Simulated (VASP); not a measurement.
Set up this calculation in VASP 6.6.1, as the native input.

| Item | Value |
| --- | --- |
| Task | single point |
| Functional | PBE |
| Potentials or basis | VASP PAW PBE potentials, release 64 (Ge_d, Sb, Te) |
| Cutoff | 520 eV |
| k mesh | 6 × 6 × 1 |
| Occupations | gaussian, width 0.05 eV |
| Spin | no spin polarisation |
| Dipole correction | no |
| Further INCAR settings | ALGO = Normal; EDIFF = 1e-07; NBANDS = 50 |

The structure of GeSb4Te7 lies in POSCAR:

```
GeSb4Te7
1.0
    4.3187294490      0.0000000000      0.0000000000
   -2.1593647245      3.7401294149      0.0000000000
    0.0000000000      0.0000000000     24.6267618397
Ge Sb Te
1 4 7
Direct
    0.0000000000      0.0000000000      0.5000000000
    0.6666666667      0.3333333333      0.9190989043
    0.3333333333      0.6666666667      0.3492459472
    0.3333333333      0.6666666667      0.0809010957
    0.6666666667      0.3333333333      0.6507540528
    0.3333333333      0.6666666667      0.8496171098
    0.6666666667      0.3333333333      0.1503828902
    0.0000000000      0.0000000000      0.7197650319
    0.6666666667      0.3333333333      0.4312744857
    0.3333333333      0.6666666667      0.5687255143
    0.0000000000      0.0000000000      0.0000000000
    0.0000000000      0.0000000000      0.2802349681
```

The input as run:

INCAR

```
SYSTEM = GeSb4Te7
PREC     = Accurate       ! precision mode
ENCUT    = 520            ! plane-wave cutoff, eV
EDIFF    = 1E-7           ! SCF threshold, eV
ISMEAR   = 0              ! smearing method
SIGMA    = 0.05           ! smearing width, eV
LREAL    = .False.        ! projectors in reciprocal space
LASPH    = .True.         ! aspherical terms in the spheres
NELM     = 100            ! most SCF steps
ALGO     = Normal         ! electronic algorithm
ISIF     = 2              ! what is computed and relaxed
LWAVE    = .False.        ! write WAVECAR
LCHARG   = .False.        ! write CHGCAR
GGA      = PE             ! functional
NBANDS   = 50             ! bands
```

KPOINTS

```
regular mesh
0
Gamma
  6 6 1
  0 0 0
```

Potentials or basis: VASP PAW PBE potentials, release 64 (Ge_d, Sb, Te).

Command:

```sh
$ cat potpaw_PBE.64/Ge_d/POTCAR potpaw_PBE.64/Sb/POTCAR potpaw_PBE.64/Te/POTCAR > POTCAR
$ mpirun -np 1 vasp_std > vasp.out
```

It gave:

```yaml
Pressure: 0.0 GPa
Largest_force: 0.028 eV/Å
Band_gap_on_the_k_mesh: 0.57 eV
```

Caveat: spin-orbit coupling is left out, which moves the levels of the heavy elements; this functional lacks dispersion, which binds layers or chains, so the pressure and a relaxed spacing across them are unreliable.

It took 3 min on 1 thread of Intel(R) Xeon(R) Platinum 8488C (Sapphire Rapids) (shared host), peak memory 0.53 GiB.
